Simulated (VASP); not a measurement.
# Sn2Te3Se (P6/mmm) in VASP: further runs, part 2 of 4

VASP 6.6.1.

### Step 3. Single point, PBE

This run uses another cell than the first one, of 45.92 Å³/atom.

File INCAR:

```
  PREC = Accurate
  ENCUT = 520
  EDIFF = 1E-6
  ISMEAR = 0
  SIGMA = 0.1
  LREAL = False
  LASPH = True
  NELM = 60
  ALGO = Normal
  ISIF = 2
  LWAVE = False
  LCHARG = False
  GGA = PE
  NBANDS = 35
```

File KPOINTS:

```
Automatic mesh
0
Gamma
  3 3 6
```

File POSCAR:

```
Sn2Te3Se
1.0
   10.5421379157      0.0000000000      0.0000000000
   -5.2710689579      9.1297592452      0.0000000000
    0.0000000000      0.0000000000      2.8624596448
Sn Te Se
2 3 1
Direct
    0.3333333333      0.6666666667      0.5000000000
    0.6666666667      0.3333333333      0.5000000000
    0.5000000000      0.0000000000      0.5000000000
    0.0000000000      0.5000000000      0.5000000000
    0.5000000000      0.5000000000      0.5000000000
    0.0000000000      0.0000000000      0.5000000000
```

Potentials or basis: VASP PAW PBE potentials, release 64 (Sn_d, Te, Se).

Run with:

```console
> cat potpaw_PBE.64/Sn_d/POTCAR potpaw_PBE.64/Te/POTCAR potpaw_PBE.64/Se/POTCAR > POTCAR
> mpirun -np 1 vasp_std > vasp.out
```

OUTCAR:

```text
PREC = Accurate
   ENCUT = 520
   EDIFF = 1E-6
   ISMEAR = 0
   LREAL = False
   LASPH = True
   NELM = 60
   ISIF = 2
   GGA = PE

 ion  position               nearest neighbor table
   1  0.333  0.667  0.500-   4 3.04   3 3.04   5 3.04
   2  0.667  0.333  0.500-   4 3.04   3 3.04   5 3.04
   3  0.500  0.000  0.500-   1 3.04   2 3.04
   4  0.000  0.500  0.500-   1 3.04   2 3.04
   5  0.500  0.500  0.500-   1 3.04   2 3.04
   6  0.000  0.000  0.500-

  LATTYP: Found a hexagonal cell.
 ALAT       =    10.5421379157
 C/A-ratio  =     0.2715255357

  Lattice vectors:

 A1 = (  10.5421379157,   0.0000000000,   0.0000000000)
 A2 = (  -5.2710689579,   9.1297592452,   0.0000000000)
 A3 = (   0.0000000000,   0.0000000000,   2.8624596448)

Analysis of symmetry for initial positions (statically):
=====================================================================
 Subroutine PRICEL returns:
 Original cell was already a primitive cell.

 Routine SETGRP: Setting up the symmetry group for a
 hexagonal supercell.

 Subroutine GETGRP returns: Found 24 space group operations
 (whereof 24 operations were pure point group operations)
 out of a pool of 24 trial point group operations.

The static configuration has the point symmetry D_6h.

Analysis of symmetry for dynamics (positions and initial velocities):
=====================================================================
 Subroutine PRICEL returns:
 Original cell was already a primitive cell.

 Routine SETGRP: Setting up the symmetry group for a
 hexagonal supercell.

 Subroutine GETGRP returns: Found 24 space group operations
 (whereof 24 operations were pure point group operations)
 out of a pool of 24 trial point group operations.

The dynamic configuration has the point symmetry D_6h.

 Subroutine INISYM returns: Found 24 space group operations
 (whereof 24 operations are pure point group operations),
 and found     1 'primitive' translations

----------------------------------------------------------------------------------------

                                     Primitive cell

  volume of cell :     275.5037

  direct lattice vectors                    reciprocal lattice vectors
    10.542137916  0.000000000  0.000000000     0.094857420  0.054765957  0.000000000
    -5.271068958  9.129759245  0.000000000     0.000000000  0.109531914  0.000000000
     0.000000000  0.000000000  2.862459645     0.000000000  0.000000000  0.349349903

  length of vectors
    10.542137916 10.542137916  2.862459645     0.109531914  0.109531914  0.349349903

  position of ions in fractional coordinates (direct lattice)
     0.333333333  0.666666667  0.500000000
     0.666666667  0.333333333  0.500000000
     0.500000000  0.000000000  0.500000000
     0.000000000  0.500000000  0.500000000
     0.500000000  0.500000000  0.500000000
     0.000000000  0.000000000  0.500000000

  ion indices of the primitive-cell ions
   primitive index   ion index
                 1           1
                 2           2
                 3           3
                 4           4
[... 30 lines left out ...]
            Coordinates               Weight
  0.000000  0.000000  0.000000      1.000000
  0.333333  0.000000  0.000000      6.000000
  0.333333  0.333333  0.000000      2.000000
  0.000000  0.000000  0.166667      2.000000
  0.333333  0.000000  0.166667     12.000000
  0.333333  0.333333  0.166667      4.000000
  0.000000  0.000000  0.333333      2.000000
  0.333333  0.000000  0.333333     12.000000
  0.333333  0.333333  0.333333      4.000000
  0.000000  0.000000  0.500000      1.000000
  0.333333  0.000000  0.500000      6.000000
  0.333333  0.333333  0.500000      2.000000
   k-points           NKPTS =     12   k-points in BZ     NKDIM =     12   number of bands    NBANDS=     35
   number of dos      NEDOS =    301   number of ions     NIONS =      6
   total plane-waves  NPLWV = 153600
   dimension x,y,z NGX =    80 NGY =   80 NGZ =   24
   dimension x,y,z NGXF=   160 NGYF=  160 NGZF=   48
   ions per type =               2   3   1
   NGX,Y,Z   is equivalent  to a cutoff of  12.62, 12.62, 13.94 a.u.
   NGXF,Y,Z  is equivalent  to a cutoff of  25.23, 25.23, 27.88 a.u.
 SYSTEM =  unknown system
   PREC   = accura    normal or accurate (medium, high low for compatibility)
   ISTART =      0    job   : 0-new  1-cont  2-samecut
   ICHARG =      2    charge: 1-file 2-atom 10-const
   ISPIN  =      1    spin polarized calculation?
   LNONCOLLINEAR =      F non collinear calculations
   LSORBIT =      F    spin-orbit coupling
   LASPH  =      T    aspherical Exc in radial PAW
   ENCUT  =  520.0 eV  38.22 Ry    6.18 a.u.  19.60 19.60  5.32*2*pi/ulx,y,z
   NELM   =     60;   NELMIN=  2; NELMDL= -5     # of ELM steps
   EDIFF  = 0.1E-05   stopping-criterion for ELM
   LREAL  =      F    real-space projection
   EDIFFG = 0.1E-04   stopping-criterion for IOM
   NSW    =      0    number of steps for IOM
   IBRION =     -1    ionic relax: 0-MD 1-quasi-New 2-CG
   NFREE  =      0    steps in history (QN), initial steepest desc. (CG)
   ISIF   =      2    stress and relaxation
   ISYM   =      2    0-nonsym 1-usesym 2-fastsym
   POTIM  = 0.5000    time-step for ionic-motion
   TEBEG  =    0.0;   TEEND  =   0.0 temperature during run
   PSTRESS=    0.0 pullay stress
   NELECT =      52.0000    total number of electrons
   NUPDOWN=      -1.0000    fix difference up-down
   EMIN   =  10.00;   EMAX   =-10.00  energy-range for DOS
   EFERMI =   0.00;   METHOD = LEGACY
   ISMEAR =     0;   SIGMA  =   0.10  broadening in eV -4-tet -1-fermi 0-gaus
   EFERMI_NEDOS =   21; number of points for ismear=-14 and -15
   IALGO  =     38    algorithm
   IMIX   =      4    mixing-type and parameters
     AMIX     =   0.40;   BMIX     =  1.00
     AMIX_MAG =   1.60;   BMIX_MAG =  1.00
  volume/ion in A,a.u.               =      45.92       309.87
  Fermi-wavevector in a.u.,A,eV,Ry     =   0.939075  1.774594 11.998452  0.881861
  Thomas-Fermi vector in A             =   2.066350
   LORBIT       =      0    0 simple, 1 ext, 2 COOP (PROOUT), +10 PAW based schemes
   GGA     = PE    functional components
   LHFCALC =     F    Hartree Fock is set to
   AEXX    =    0.0000 exact exchange contribution
   IVDW    =     0    specifies the selected vdW correction
   LEPSILON=     F    determine dielectric tensor
   LRPA    =     F    only Hartree local field effects (RPA)
 non-spin polarized calculation
 Gauss-broadening in eV      SIGMA  =   0.10
  energy-cutoff  :      520.00
  volume of cell :      275.50
 maximum number of plane-waves:      7481
 NGX is ok and might be reduce to    80

 number of electron      52.0000003 magnetization

 Free energy of the ion-electron system (eV)
  ---------------------------------------------------
  ext. energy  EPLUGINS =         0.00000000
  ---------------------------------------------------
  free energy    TOTEN  =       -19.03176273 eV

  energy without entropy =      -18.99336803  energy(sigma->0) =      -19.01256538

 E-fermi :   2.1911     XC(G=0):  -7.2038

 val. band max:        2.1845983917   @ k =   0.3333   0.0000   0.1667
 cond. band min:       2.2277771671   @ k =   0.3333   0.0000   0.5000
 fundamental gap:      0.0431787754
 Fermi energy:         2.1910832675

 k-point     1 :       0.0000    0.0000    0.0000
  band No.  band energies     occupation
      1     -20.0884      2.00000
      2     -20.0881      2.00000
      3     -19.7724      2.00000
      4     -19.7724      2.00000
      5     -19.7715      2.00000
      6     -19.7715      2.00000
[... 445 lines left out ...]
     34       6.4588      0.00000
     35       6.7865      0.00000

------------------------ aborting loop because EDIFF is reached ----------------------------------------

  FORCE on cell =-STRESS in cart. coord.  units (eV):
  Direction    XX          YY          ZZ          XY          YZ          ZX
  --------------------------------------------------------------------------------------
  -------------------------------------------------------------------------------------
  Total       -0.0022784     -0.0022784     -0.0590531      0.0000000      0.0000000      0.0000000
  in kB       -0.0132497     -0.0132497     -0.3434201      0.0000000      0.0000000      0.0000000
  external PRESSURE =      -0.1233065 kB  Pullay stress =       0.0000000 kB

 VOLUME and BASIS-vectors are now :
 -----------------------------------------------------------------------------
  energy-cutoff  :      520.00
  volume of cell :      275.50
      direct lattice vectors                 reciprocal lattice vectors
    10.542137916  0.000000000  0.000000000     0.094857420  0.054765957  0.000000000
    -5.271068958  9.129759245  0.000000000     0.000000000  0.109531914  0.000000000
     0.000000000  0.000000000  2.862459645     0.000000000  0.000000000  0.349349903

 POSITION                                       TOTAL-FORCE (eV/Angst)
 -----------------------------------------------------------------------------------
     -0.00000      6.08651      1.43123        -0.000000      0.000000      0.000000
      5.27107      3.04325      1.43123        -0.000000     -0.000000      0.000000
      5.27107      0.00000      1.43123         0.000000      0.000000      0.000000
     -2.63553      4.56488      1.43123         0.000000      0.000000      0.000000
      2.63553      4.56488      1.43123         0.000000      0.000000      0.000000
      0.00000      0.00000      1.43123         0.000000      0.000000      0.000000
 -----------------------------------------------------------------------------------
    total drift:                               -0.000000      0.000000     -0.000000

  FREE ENERGIE OF THE ION-ELECTRON SYSTEM (eV)
  ---------------------------------------------------
  free  energy   TOTEN  =       -19.0317627304 eV

  energy  without entropy=      -18.9933680278  energy(sigma->0) =      -19.01256538
```

OSZICAR:

```text
N       E                     dE             d eps       ncg     rms          rms(c)
DAV:   1     0.414930414273E+03    0.41493E+03   -0.22186E+04   840   0.141E+03
DAV:   2     0.339949567140E+02   -0.38094E+03   -0.36714E+03   952   0.330E+02
DAV:   3    -0.171808633740E+02   -0.51176E+02   -0.49887E+02  1029   0.133E+02
DAV:   4    -0.196887263651E+02   -0.25079E+01   -0.24893E+01  1000   0.320E+01
DAV:   5    -0.197804873244E+02   -0.91761E-01   -0.91734E-01  1194   0.595E+00    0.949E+00
DAV:   6    -0.193852779325E+02    0.39521E+00   -0.69604E+00   990   0.457E+00    0.789E+00
DAV:   7    -0.191361754741E+02    0.24910E+00   -0.92007E-01   987   0.160E+00    0.462E+00
DAV:   8    -0.190378611622E+02    0.98314E-01   -0.28953E-01   997   0.191E+00    0.502E-01
DAV:   9    -0.190309267732E+02    0.69344E-02   -0.20339E-02  1006   0.769E-01    0.328E-01
DAV:  10    -0.190325035290E+02   -0.15768E-02   -0.51386E-03  1042   0.389E-01    0.186E-01
DAV:  11    -0.190336268196E+02   -0.11233E-02   -0.29507E-03   953   0.170E-01    0.339E-01
DAV:  12    -0.190368403019E+02   -0.32135E-02   -0.70715E-03   905   0.168E-01    0.379E-01
DAV:  13    -0.190322272074E+02    0.46131E-02   -0.14751E-03   900   0.871E-02    0.134E-01
DAV:  14    -0.190317696807E+02    0.45753E-03   -0.40783E-04   823   0.347E-02    0.276E-02
DAV:  15    -0.190317660992E+02    0.35815E-05   -0.34634E-05   817   0.168E-02    0.148E-02
DAV:  16    -0.190317628044E+02    0.32948E-05   -0.58689E-06   832   0.905E-03    0.569E-03
DAV:  17    -0.190317627304E+02    0.74009E-07   -0.88807E-07   579   0.526E-03
   1 F= -.19031763E+02 E0= -.19012565E+02  d E =-.383947E-01
```

Wall time 4 min (1 thread of Intel Xeon 8259CL, shared host); peak memory 0.45 GiB.

What came out:

```yaml
Free_energy: -19.0318 eV
Pressure: 0.0 GPa
Band_gap_on_the_k_mesh: zero (bands 26 and 27 overlap by 1.55 eV)
```

Caveat: the k points lie up to 0.37 Å⁻¹ apart, too coarse for converged energies and pressures of a metal; spin-orbit coupling is left out, which moves the levels of the heavy elements.

[end of part 2 of 4]

The gap in the log of VASP goes by the Fermi energy; the results here count the filled bands.